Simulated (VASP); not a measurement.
A run of VASP 6.6.1:

File INCAR:

```
PREC = Accurate
ENCUT = 520
EDIFF = 1E-6
ISMEAR = 0
SIGMA = 0.15
LREAL = False
LASPH = True
NELM = 100
ALGO = Fast
ISIF = 2
LWAVE = False
LCHARG = True
GGA = PS
IVDW = 12
LELF = True
LVHAR = True
NBANDS = 30
```

File KPOINTS:

```
Automatic mesh
0
Gamma
  14 14 14
```

POSCAR

```
Ga3Sb
1.0
   -2.0210479521      2.0210479521      5.1847964162
    2.0210479521     -2.0210479521      5.1847964162
    2.0210479521      2.0210479521     -5.1847964162
Ga Sb
3 1
Direct
    0.7500000000      0.2500000000      0.5000000000
    0.2500000000      0.7500000000      0.5000000000
    0.5000000000      0.5000000000      0.0000000000
    0.0000000000      0.0000000000      0.0000000000
```

Potentials or basis: VASP PAW PBE potentials, release 64 (Ga_d, Sb).

Command:

```console
$ cat potpaw_PBE.64/Ga_d/POTCAR potpaw_PBE.64/Sb/POTCAR > POTCAR
$ mpirun -np 1 vasp_std > vasp.out
```

Hardware: 1 thread of Intel(R) Xeon(R) 6975P-C (Granite Rapids), with other jobs on the host.

Question: Estimate the wall time of this run.

Answer: It took 8.2 min on 1 thread of Intel(R) Xeon(R) 6975P-C (Granite Rapids) (shared host), peak memory 0.71 GiB. Counts: scf iterations 13, k points 244.
